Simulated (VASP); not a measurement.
Here is a VASP 6.6.1 calculation.

File POSCAR:

```
CoO
1.0
    0.0000000000      2.1315016600      2.1315016600
    2.1315016600      0.0000000000      2.1315016600
    2.1315016600      2.1315016600      0.0000000000
Co O
1 1
Direct
    0.0000000000      0.0000000000      0.0000000000
    0.5000000000      0.5000000000      0.5000000000
```

The input INCAR.step1:

```
SYSTEM = CoO
ALGO     = Normal         ! electronic algorithm
EDIFF    = 1E-5           ! SCF threshold, eV
ENCUT    = 660            ! plane-wave cutoff, eV
GGA      = PE             ! functional
GGA_COMPAT= .False.      
ISMEAR   = 0              ! smearing method
ISPIN    = 2              ! spin polarisation
LASPH    = .True.         ! aspherical terms in the spheres
LCHARG   = .False.        ! write CHGCAR
LDAU     = .True.         ! DFT+U
LDAUJ    = 0 0          
LDAUL    = 2 -1           ! shell
LDAUTYPE = 2            
LDAUU    = 4 0            ! U, eV
LMAXMIX  = 4              ! l up to which the mixer works
LREAL    = .False.        ! projectors in reciprocal space
LWAVE    = .True.         ! write WAVECAR
MAGMOM   = 2.93 0.2       ! initial moments
NBANDS   = 18             ! bands
NELM     = 200            ! most SCF steps
PREC     = Accurate       ! precision mode
SIGMA    = 0.05           ! smearing width, eV
```

The input INCAR.step2:

```
SYSTEM = CoO
ALGO     = Normal         ! electronic algorithm
EDIFF    = 1E-6           ! SCF threshold, eV
ENCUT    = 660            ! plane-wave cutoff, eV
GGA_COMPAT= .False.      
ISIF     = 2              ! what is computed and relaxed
ISMEAR   = 0              ! smearing method
ISPIN    = 2              ! spin polarisation
ISTART   = 1            
LASPH    = .True.         ! aspherical terms in the spheres
LCHARG   = .False.        ! write CHGCAR
LDAU     = .True.         ! DFT+U
LDAUJ    = 0 0          
LDAUL    = 2 -1           ! shell
LDAUPRINT= 1            
LDAUTYPE = 2            
LDAUU    = 4 0            ! U, eV
LMAXMIX  = 4              ! l up to which the mixer works
LMIXTAU  = .True.       
LORBIT   = 11             ! projections on sites
LREAL    = .False.        ! projectors in reciprocal space
LWAVE    = .False.        ! write WAVECAR
MAGMOM   = 2.93 0.2       ! initial moments
METAGGA  = R2SCAN         ! meta-GGA
NBANDS   = 18             ! bands
NELM     = 200            ! most SCF steps
PREC     = Accurate       ! precision mode
SIGMA    = 0.05           ! smearing width, eV
```

The input KPOINTS:

```
k-points
0
Gamma
  8 8 8
  0 0 0
```

Potentials or basis: VASP PAW PBE potentials, release 64 (Co, O).

Run with:

```sh
$ cat potpaw_PBE.64/Co/POTCAR potpaw_PBE.64/O/POTCAR > POTCAR
$ cp INCAR.step1 INCAR
$ mpirun -np 1 vasp_std > vasp.out
$ cp INCAR.step2 INCAR
$ mpirun -np 1 vasp_std > vasp.out
```

(1) Predict the net moment.

(2) What does it give for the band gap on the k mesh?

(3) What does it give for the site moments?

(4) What does it give for the pressure?

Results:

(1) 3.00 μB per cell.

(2) zero (filled and empty bands overlap).

(3) Co +2.80; O +0.22 μB.

(4) -8.0 GPa.

Caveat: the cell stands under tension; the PAW data sets were made with another functional, which shifts forces and pressure a little; a cell with one magnetic atom can't hold antiferromagnetic order, which such compounds often take.

Time and hardware: the r2SCAN+U single point behind this (2 atoms in its input) took 4.9 min (wall time) on one MPI rank of Intel Xeon 8481C. The host was shared with other jobs, which can slow a run.
